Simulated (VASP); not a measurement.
# Si (a cell with a defect) in VASP: notebook

The runs below take Si (a cell with a defect) through single point, with PBEsol.

Everything below comes from runs of VASP 6.6.1. Logs are shortened: lines on timing, memory, paths and dates and some standing lists are left out, and cuts for length are marked.

**1. The cell of the first run**

The cell holds a defect, 17 atoms: a = 7.679 Å, b = 7.679 Å, c = 7.679 Å, α = 60.00°, β = 60.00°, γ = 60.00°.

**2. Single point, PBEsol**

The input, INCAR:

```
SYSTEM = Si
ALGO = Normal ; EDIFF = 1E-6
ENCUT = 400 ; GGA = PS
GGA_COMPAT = .FALSE. ; ISIF = 2
ISMEAR = 0 ; LASPH = .TRUE.
LCHARG = .FALSE. ; LREAL = .FALSE.
LWAVE = .FALSE. ; NBANDS = 48
NELM = 120 ; PREC = Accurate
SIGMA = 0.05
```

The input, KPOINTS:

```
k-points
0
G
  2 2 2
  0 0 0
```

The input, POSCAR:

```
Si
1.0
    0.0000000000      5.4300000000      5.4300000000
    5.4300000000      0.0000000000      5.4300000000
    5.4300000000      5.4300000000      0.0000000000
Si
17
Direct
   -0.0066376611     -0.0012809392     -0.0054196133
    0.0803077348      0.1416992634      0.1365983425
   -0.0077722836     -0.0002802026      0.5087028545
    0.1325775322      0.1172099448      0.6226769797
   -0.0066806630      0.5136453039     -0.0054029466
    0.1330591160      0.6270764273      0.1130847145
    0.0322170350      0.4907610497      0.4866500000
    0.1326270718      0.6278871087      0.6226865562
    0.4528337017      0.0177666667      0.0119878453
    0.6149922652      0.1194281768      0.1160795580
    0.5044616943     -0.0149883978      0.5029537753
    0.6139696133      0.1212139963      0.6440370166
    0.5047604972      0.5075851750     -0.0195371087
    0.6149459484      0.6498157459      0.1161807551
    0.5045241252      0.5079473297      0.5029464088
    0.6579686004      0.6157347145      0.6109934622
    0.6836984346      0.2744247698      0.2676711786
```

Potentials or basis: VASP PAW PBE potentials, release 64 (Si).

Launch:

```console
> cat potpaw_PBE.64/Si/POTCAR > POTCAR
> mpirun -np 1 vasp_std > vasp.out
```

OUTCAR:

```text
SYSTEM = Si
   EDIFF = 1E-6
   ENCUT = 400
   GGA = PS
   ISIF = 2
   ISMEAR = 0
   LASPH = .TRUE.
   LREAL = .FALSE.
   NELM = 120
   PREC = Accurate

 ion  position               nearest neighbor table
   1  0.993  0.999  0.995-   6 2.33   4 2.33   2 2.35  10 2.37  17 2.99
   2  0.080  0.142  0.137-   9 2.34   5 2.35   1 2.35   3 2.35  17 2.49
   3  0.992  1.000  0.509-   4 2.33   8 2.33   2 2.35  12 2.37  17 3.00
   4  0.133  0.117  0.623-  11 2.33   3 2.33   1 2.33   7 2.35
   5  0.993  0.514  0.995-   6 2.33   8 2.33   2 2.35  14 2.37  17 2.99
   6  0.133  0.627  0.113-  13 2.33   1 2.33   5 2.33   7 2.35
   7  0.032  0.491  0.487-  16 2.35   6 2.35   4 2.35   8 2.35
   8  0.133  0.628  0.623-  15 2.33   3 2.33   5 2.33   7 2.35
   9  0.453  0.018  0.012-  12 2.32  10 2.32  14 2.32   2 2.34
  10  0.615  0.119  0.116-   9 2.32   1 2.37  17 2.38  11 2.43  13 2.44
  11  0.504  0.985  0.503-  16 2.32   4 2.33  12 2.43  10 2.43  17 2.58
  12  0.614  0.121  0.644-   9 2.32   3 2.37  17 2.39  15 2.43  11 2.43
  13  0.505  0.508  0.980-  16 2.33   6 2.33  14 2.44  10 2.44  17 2.57
  14  0.615  0.650  0.116-   9 2.32   5 2.37  17 2.38  15 2.43  13 2.44
  15  0.505  0.508  0.503-  16 2.32   8 2.33  14 2.43  12 2.43  17 2.58
  16  0.658  0.616  0.611-  15 2.32  11 2.32  13 2.33   7 2.35
  17  0.684  0.274  0.268-  10 2.38  14 2.38  12 2.39   2 2.49  13 2.57  11 2.58  15 2.58   1 2.99
                             5 2.99   3 3.00

  LATTYP: Found a face centered cubic cell.
 ALAT       =    10.8600000000

  Lattice vectors:

 A1 = (   0.0000000000,   5.4300000000,   5.4300000000)
 A2 = (   5.4300000000,   0.0000000000,   5.4300000000)
 A3 = (   5.4300000000,   5.4300000000,   0.0000000000)

Analysis of symmetry for initial positions (statically):
=====================================================================
 Subroutine PRICEL returns:
 Original cell was already a primitive cell.

 Routine SETGRP: Setting up the symmetry group for a
 face centered cubic supercell.

 Subroutine GETGRP returns: Found  1 space group operations
 (whereof  1 operations were pure point group operations)
 out of a pool of 48 trial point group operations.

The static configuration has the point symmetry C_1 .

Analysis of symmetry for dynamics (positions and initial velocities):
=====================================================================
 Subroutine PRICEL returns:
 Original cell was already a primitive cell.

 Routine SETGRP: Setting up the symmetry group for a
 face centered cubic supercell.

 Subroutine GETGRP returns: Found  1 space group operations
 (whereof  1 operations were pure point group operations)
 out of a pool of 48 trial point group operations.

The dynamic configuration has the point symmetry C_1 .

 Subroutine INISYM returns: Found  1 space group operations
 (whereof  1 operations are pure point group operations),
 and found     1 'primitive' translations

----------------------------------------------------------------------------------------

                                     Primitive cell

  volume of cell :     320.2060

  direct lattice vectors                    reciprocal lattice vectors
     0.000000000  5.430000000  5.430000000    -0.092081031  0.092081031  0.092081031
     5.430000000  0.000000000  5.430000000     0.092081031 -0.092081031  0.092081031
     5.430000000  5.430000000  0.000000000     0.092081031  0.092081031 -0.092081031

  length of vectors
     7.679179644  7.679179644  7.679179644     0.159489025  0.159489025  0.159489025

  position of ions in fractional coordinates (direct lattice)
     0.993362339  0.998719061  0.994580387
     0.080307735  0.141699263  0.136598343
     0.992227716  0.999719797  0.508702855
     0.132577532  0.117209945  0.622676980
     0.993319337  0.513645304  0.994597053
     0.133059116  0.627076427  0.113084714
[... 9 lines left out ...]
     0.657968600  0.615734715  0.610993462
     0.683698435  0.274424770  0.267671179

  ion indices of the primitive-cell ions
   primitive index   ion index
                 1           1
                 2           2
                 3           3
                 4           4
                 5           5
                 6           6
[... 9 lines left out ...]
                16          16
                17          17

----------------------------------------------------------------------------------------

 KPOINTS: k-points

Automatic generation of k-mesh.
 Grid dimensions read from file:
 generate k-points for:    2    2    2

 Generating k-lattice:

  Cartesian coordinates                     Fractional coordinates (reciprocal lattice)
    -0.046040516  0.046040516  0.046040516     0.500000000  0.000000000  0.000000000
     0.046040516 -0.046040516  0.046040516     0.000000000  0.500000000  0.000000000
     0.046040516  0.046040516 -0.046040516     0.000000000  0.000000000  0.500000000

  Length of vectors
     0.079744512  0.079744512  0.079744512

  Shift w.r.t. Gamma in fractional coordinates (k-lattice)
     0.000000000  0.000000000  0.000000000

 Subroutine IBZKPT returns following result:
 ===========================================

 Found      8 irreducible k-points:

 Following reciprocal coordinates:
            Coordinates               Weight
  0.000000  0.000000  0.000000      1.000000
  0.500000  0.000000  0.000000      1.000000
  0.000000  0.500000  0.000000      1.000000
  0.000000  0.000000  0.500000      1.000000
  0.500000  0.500000  0.500000      1.000000
  0.500000  0.500000  0.000000      1.000000
  0.000000  0.500000  0.500000      1.000000
  0.500000  0.000000  0.500000      1.000000
   k-points           NKPTS =      8   k-points in BZ     NKDIM =      8   number of bands    NBANDS=     48
   number of dos      NEDOS =    301   number of ions     NIONS =     17
   total plane-waves  NPLWV = 125000
   dimension x,y,z NGX =    50 NGY =   50 NGZ =   50
   dimension x,y,z NGXF=   100 NGYF=  100 NGZF=  100
   ions per type =              17
   NGX,Y,Z   is equivalent  to a cutoff of  10.82, 10.82, 10.82 a.u.
   NGXF,Y,Z  is equivalent  to a cutoff of  21.65, 21.65, 21.65 a.u.
 SYSTEM =  Si
   PREC   = accura    normal or accurate (medium, high low for compatibility)
   ISTART =      0    job   : 0-new  1-cont  2-samecut
   ICHARG =      2    charge: 1-file 2-atom 10-const
   ISPIN  =      1    spin polarized calculation?
   LNONCOLLINEAR =      F non collinear calculations
   LSORBIT =      F    spin-orbit coupling
   LASPH  =      T    aspherical Exc in radial PAW
   ENCUT  =  400.0 eV  29.40 Ry    5.42 a.u.  12.52 12.52 12.52*2*pi/ulx,y,z
   NELM   =    120;   NELMIN=  2; NELMDL= -5     # of ELM steps
   EDIFF  = 0.1E-05   stopping-criterion for ELM
   LREAL  =      F    real-space projection
   EDIFFG = 0.1E-04   stopping-criterion for IOM
   NSW    =      0    number of steps for IOM
   IBRION =     -1    ionic relax: 0-MD 1-quasi-New 2-CG
   NFREE  =      0    steps in history (QN), initial steepest desc. (CG)
   ISIF   =      2    stress and relaxation
   ISYM   =      2    0-nonsym 1-usesym 2-fastsym
   POTIM  = 0.5000    time-step for ionic-motion
   TEBEG  =    0.0;   TEEND  =   0.0 temperature during run
   PSTRESS=    0.0 pullay stress
   NELECT =      68.0000    total number of electrons
   NUPDOWN=      -1.0000    fix difference up-down
   EMIN   =  10.00;   EMAX   =-10.00  energy-range for DOS
   EFERMI =   0.00;   METHOD = LEGACY
   ISMEAR =     0;   SIGMA  =   0.05  broadening in eV -4-tet -1-fermi 0-gaus
   EFERMI_NEDOS =   21; number of points for ismear=-14 and -15
   IALGO  =     38    algorithm
   IMIX   =      4    mixing-type and parameters
     AMIX     =   0.40;   BMIX     =  1.00
     AMIX_MAG =   1.60;   BMIX_MAG =  1.00
  volume/ion in A,a.u.               =      18.84       127.11
  Fermi-wavevector in a.u.,A,eV,Ry     =   0.976715  1.845724 12.979587  0.953973
  Thomas-Fermi vector in A             =   2.107356
   LORBIT       =      0    0 simple, 1 ext, 2 COOP (PROOUT), +10 PAW based schemes
   GGA     = PS    functional components
   LHFCALC =     F    Hartree Fock is set to
   AEXX    =    0.0000 exact exchange contribution
   IVDW    =     0    specifies the selected vdW correction
   LEPSILON=     F    determine dielectric tensor
   LRPA    =     F    only Hartree local field effects (RPA)
 non-spin polarized calculation
 Gauss-broadening in eV      SIGMA  =   0.05
  energy-cutoff  :      400.00
  volume of cell :      320.21
 maximum number of plane-waves:      5817
   NGX = 25   NGY = 25   NGZ = 25

 number of electron      67.9999998 magnetization

 Free energy of the ion-electron system (eV)
  ---------------------------------------------------
  ext. energy  EPLUGINS =         0.00000000
  ---------------------------------------------------
  free energy    TOTEN  =       -93.76213267 eV

  energy without entropy =      -93.75227919  energy(sigma->0) =      -93.75720593

 E-fermi :   6.7522     XC(G=0):  -9.8156

 val. band max:        6.6396042123   @ k =   0.0000   0.0000   0.0000
 cond. band min:       6.7658792683   @ k =   0.0000   0.5000   0.5000
 fundamental gap:      0.1262750560
 Fermi energy:         6.7521957009

 k-point     1 :       0.0000    0.0000    0.0000
  band No.  band energies     occupation
      1      -6.3533      2.00000
      2      -3.8758      2.00000
      3      -3.6829      2.00000
      4      -3.6796      2.00000
      5      -3.5545      2.00000
      6      -2.7859      2.00000
[... 38 lines left out ...]
     45       8.1475      0.00000
     46       8.8099      0.00000

 k-point     2 :       0.5000    0.0000    0.0000
  band No.  band energies     occupation
      1      -5.9655      2.00000
      2      -4.9541      2.00000
      3      -3.5531      2.00000
      4      -3.4843      2.00000
      5      -3.4793      2.00000
      6      -3.0260      2.00000
[... 38 lines left out ...]
     45       9.7660      0.00000
     46       9.9294      0.00000

 k-point     3 :       0.0000    0.5000    0.0000
  band No.  band energies     occupation
      1      -5.9272      2.00000
      2      -5.0349      2.00000
      3      -3.6431      2.00000
      4      -3.5019      2.00000
      5      -3.3415      2.00000
      6      -3.0312      2.00000
[... 38 lines left out ...]
     45       9.6659      0.00000
     46       9.7843      0.00000

 k-point     4 :       0.0000    0.0000    0.5000
  band No.  band energies     occupation
      1      -5.9283      2.00000
      2      -5.0324      2.00000
      3      -3.6423      2.00000
      4      -3.5045      2.00000
      5      -3.3401      2.00000
      6      -3.0290      2.00000
[... 38 lines left out ...]
     45       9.6702      0.00000
     46       9.7824      0.00000

 k-point     5 :       0.5000    0.5000    0.5000
  band No.  band energies     occupation
      1      -5.9271      2.00000
      2      -5.0351      2.00000
      3      -3.6433      2.00000
      4      -3.5017      2.00000
      5      -3.3416      2.00000
      6      -3.0313      2.00000
[... 38 lines left out ...]
     45       9.6654      0.00000
     46       9.7843      0.00000

 k-point     6 :       0.5000    0.5000    0.0000
  band No.  band energies     occupation
      1      -5.7999      2.00000
      2      -4.7713      2.00000
      3      -4.0708      2.00000
      4      -3.9341      2.00000
      5      -3.8862      2.00000
      6      -3.6786      2.00000
[... 38 lines left out ...]
     45      10.0683      0.00000
     46      10.2764      0.00000

 k-point     7 :       0.0000    0.5000    0.5000
  band No.  band energies     occupation
      1      -5.7999      2.00000
      2      -4.7715      2.00000
      3      -4.0709      2.00000
      4      -3.9340      2.00000
      5      -3.8861      2.00000
      6      -3.6785      2.00000
[... 38 lines left out ...]
     45      10.0692      0.00000
     46      10.2768      0.00000

 k-point     8 :       0.5000    0.0000    0.5000
  band No.  band energies     occupation
      1      -5.8010      2.00000
      2      -4.7677      2.00000
      3      -4.0702      2.00000
      4      -3.9352      2.00000
      5      -3.8862      2.00000
      6      -3.6810      2.00000
[... 38 lines left out ...]
     45      10.0532      0.00000
     46      10.2712      0.00000
 [bands above 46 left out]

------------------------ aborting loop because EDIFF is reached ----------------------------------------

  FORCE on cell =-STRESS in cart. coord.  units (eV):
  Direction    XX          YY          ZZ          XY          YZ          ZX
  --------------------------------------------------------------------------------------
  -------------------------------------------------------------------------------------
  Total        6.0157509      6.1401281      6.0204074      0.7625864     -0.7561728      0.8042943
  in kB       30.1003084     30.7226398     30.1236072      3.8156642     -3.7835733      4.0243532
  external PRESSURE =      30.3155185 kB  Pullay stress =       0.0000000 kB

 VOLUME and BASIS-vectors are now :
 -----------------------------------------------------------------------------
  energy-cutoff  :      400.00
  volume of cell :      320.21
      direct lattice vectors                 reciprocal lattice vectors
     0.000000000  5.430000000  5.430000000    -0.092081031  0.092081031  0.092081031
     5.430000000  0.000000000  5.430000000     0.092081031 -0.092081031  0.092081031
     5.430000000  5.430000000  0.000000000     0.092081031  0.092081031 -0.092081031

 POSITION                                       TOTAL-FORCE (eV/Angst)
 -----------------------------------------------------------------------------------
     10.82362     10.79453     10.81700         0.014706      0.002997      0.006396
      1.51116      1.17780      1.20550        -0.058692      0.058055      0.058843
      8.19073      8.15005     10.81627        -0.005644     -0.015188      0.004937
      4.01759      4.10103      1.35635         0.035235     -0.031472     -0.002487
      8.18976     10.79439      8.18282        -0.005126      0.003367     -0.014135
      4.01907      1.33656      4.12754         0.033530      0.000382     -0.034475
[... 9 lines left out ...]
      6.66113      6.89046      6.91621         0.060921     -0.054785     -0.061181
      2.94358      5.16594      5.20261        -0.217894      0.244336      0.220896
 -----------------------------------------------------------------------------------
    total drift:                               -0.000017     -0.000329     -0.000000

  FREE ENERGIE OF THE ION-ELECTRON SYSTEM (eV)
  ---------------------------------------------------
  free  energy   TOTEN  =       -93.7621326654 eV

  energy  without entropy=      -93.7522791924  energy(sigma->0) =      -93.75720593
```

Wall time 1.8 min (1 thread of Intel Xeon (Emerald Rapids), shared host); peak memory 0.34 GiB.

Results:

```yaml
Free_energy: -93.7621 eV
Pressure: 3.0 GPa
Largest_force: 0.395 eV/Å
Band_gap_on_the_k_mesh: zero (bands 34 and 35 overlap by 0.14 eV)
```

Forces on the atoms (eV/Å):
```
Si   0.015  0.003  0.006
Si  -0.059  0.058  0.059
Si  -0.006 -0.015  0.005
Si   0.035 -0.031 -0.002
Si  -0.005  0.003 -0.014
Si   0.034  0.000 -0.034
Si   0.072 -0.077 -0.071
Si   0.002 -0.032 -0.036
Si  -0.036  0.034  0.033
Si   0.044 -0.014  0.004
Si   0.035 -0.033 -0.001
Si  -0.001 -0.044  0.001
Si   0.031  0.006 -0.031
Si  -0.006 -0.014 -0.043
Si   0.002 -0.033 -0.036
Si   0.061 -0.055 -0.061
Si  -0.218  0.244  0.221
```

Stress tensor (GPa, compression positive):
```
 3.01  0.38  0.40
 0.38  3.07 -0.38
 0.40 -0.38  3.01
```

Caveat: the k points lie up to 0.50 Å⁻¹ apart; the PAW data sets were made with another functional, which shifts forces and pressure a little.

[end of part 1 of 3]

The gap in the log of VASP goes by the Fermi energy; the results here count the filled bands.